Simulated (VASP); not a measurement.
**Fe: relaxation of cell and atoms with RPBE**

Fe:

```
Fe
1.0
     0.00000    1.80578    1.80578
     1.80578    0.00000    1.80578
     1.80578    1.80578    0.00000
Fe
1
Direct
  0.00000 0.00000 0.00000
```

* Program: VASP 6.6.1
* Task: relaxation of cell and atoms
* Functional: RPBE
* Potentials or basis: VASP PAW PBE potentials, release 64 (Fe)
* Cutoff: 600 eV
* k mesh: 15 × 15 × 15
* Occupations: fermi-dirac, width 0.1 eV
* Spin: no spin polarisation
* Dipole correction: no
* Further INCAR settings: ALGO = Normal; EDIFF = 1e-07; IBRION = 2; EDIFFG = -0.01; NSW = 80; ISIF = 3

```
Relaxed volume                         : 10.47 Å³/atom
Relaxed cell                           : a = 2.456 Å, b = 2.456 Å, c = 2.456 Å, α = 60.00°, β = 60.00°, γ = 60.00°
Space group after relaxing (to 0.05 Å) : Fm-3m (No. 225)
Energy gained by relaxing              : 105.8 meV/atom
Ionic steps                            : 7
Pressure after relaxing                : 0.0 GPa
Band gap on the k mesh                 : zero (band 4 reaches 7.85 eV, above the bottom of band 5 at 5.87 eV)
```

The path:
| step | energy change (eV) | largest force (eV/Å) | pressure (GPa) | volume (Å³) |
| --- | --- | --- | --- | --- |
| 1 | 0.0000 | 0.0000 | -23.22 | 11.78 |
| 2 | 0.0861 | 0.0000 | 51.18 | 9.10 |
| 3 | -0.1057 | 0.0000 | -0.96 | 10.51 |
| 4 | -0.1058 | 0.0000 | -0.18 | 10.48 |
| 5 | -0.1058 | 0.0000 | 0.44 | 10.46 |
| 6 | -0.1058 | 0.0000 | -0.53 | 10.50 |
| 7 | -0.1058 | 0.0000 | 0.03 | 10.47 |

Final structure:
```cif
data_structure
_symmetry_space_group_name_H-M 'P 1'
_symmetry_Int_Tables_number 1
_cell_length_a 2.4558
_cell_length_b 2.4558
_cell_length_c 2.4558
_cell_angle_alpha 60.000
_cell_angle_beta 60.000
_cell_angle_gamma 60.000
_cell_volume 10.47
loop_
_atom_site_label
_atom_site_type_symbol
_atom_site_fract_x
_atom_site_fract_y
_atom_site_fract_z
_atom_site_occupancy
Fe1 Fe 0.00000 0.00000 0.00000 1
```

Levels at points of the mesh, in eV from the Fermi level:
| k point | band 1 | band 2 | band 3 | band 4 | band 5 | band 6 | band 7 | band 8 |
| --- | --- | --- | --- | --- | --- | --- | --- | --- |
| (0.00, 0.00, 0.00) | -8.70 | -1.56 | -1.56 | -1.56 | -0.07 | -0.07 | 23.08 | 28.47 |

It took 2 min on 1 thread of AMD EPYC 7R13, on a shared host, peak memory 0.11 GiB.

Caveat: the PAW data sets were made with another functional, which shifts forces and pressure a little; the run has no spin polarisation. Spin polarisation is off, so any magnetic state and its effect on volume and gap are missing.
